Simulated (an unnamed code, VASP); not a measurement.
# One calculation of C, two programs

File INCAR:

```
SYSTEM = C
PREC = Accurate ; ENCUT = 520
EDIFF = 1E-6 ; ISMEAR = 0
SIGMA = 0.03 ; LREAL = .False.
LASPH = .True. ; NELM = 60
ALGO = Normal ; ISIF = 2
LWAVE = .False. ; LCHARG = .False.
GGA = PE ; IVDW = 12
NBANDS = 11
```

KPOINTS

```
Automatic mesh
0
Gamma
  16 16 16
  0 0 0
```

The input POSCAR:

```
C
1.0
    0.0000000000      2.1198076564      3.3751236194
    1.2245246718      0.0000000000      3.3751236194
    1.2245246718      2.1198076564      0.0000000000
C
2
Direct
    0.1754825005      0.8245174995      0.1754825005
    0.8245174995      0.1754825005      0.8245174995
```

Input for the unnamed code:

```yaml
crystal:
  lattice:
    - [0.0, 2.1198076564, 3.3751236194]
    - [1.2245246718, 0.0, 3.3751236194]
    - [1.2245246718, 2.1198076564, 0.0]
  atoms:
    - { symbol: C, position: [0.1754825005, 0.8245174995, 0.1754825005] }
    - { symbol: C, position: [0.8245174995, 0.1754825005, 0.8245174995] }
basis:
  ecutwfc: 520.0
kpoints:
  mp_grid: { grid: [16, 16, 16] }
hamiltonian:
  xc: pbe
  pseudopotentials: { kind: paw, paw: { folder: soft_1 } }
  dispersion: d3bj
scf:
  occupations: { method: gaussian, width: 0.03 }
output:
  forces: true
  stress: true
  eigenvalues: true
```

Alike in both runs: task single point; functional PBE; dispersion D3(BJ); k mesh 16 × 16 × 16; occupations gaussian, width 0.03 eV; no spin polarisation.

|  | VASP | unnamed code |
| --- | --- | --- |
| version | VASP 6.6.1 | unnamed code |
| potentials or method | VASP PAW PBE potentials, release 64 (C) | scalar-relativistic, plane waves, PAW |
| plane-wave cutoff (eV) | 520 | 520 |
| valence electrons in the cell | 8 | 8 |

```csv
,VASP,unnamed code,unnamed code less VASP
gap on the k mesh at the Fermi level (eV),0.01,0.01,0.000
least direct gap on the mesh (eV),0.01,0.01,0.000
pressure (GPa),8.9,8.5,-0.41
"traceless stress, the component that is largest in VASP (GPa)",12.93,12.56,-0.375
rms of the force components (eV/Å),2.206,2.204,-0.0016
```

Atom by atom the forces differ by 0.002 eV/Å (rms over components).

Run times:

|  | unnamed code | VASP |
| --- | --- | --- |
| wall time | 2.7 s | not given |
| run on | 1 thread | 1 core |
| processor | AMD EPYC 9R45 (Zen 5) | Intel Xeon 6975P-C (Granite Rapids) |
| launch command | `dft run input.yaml --threads 1 --pin off --max-ram 2048MiB --backend cpu --events-out ev --progress --plain --runs-dir out` | `mpirun -np 1 vasp_std > vasp.out` |

Each time is that of a single run on a host shared with other jobs, which can slow it. A run may also have computed things that aren't shown. The unnamed code was a development build. These times show the scale of the cost.
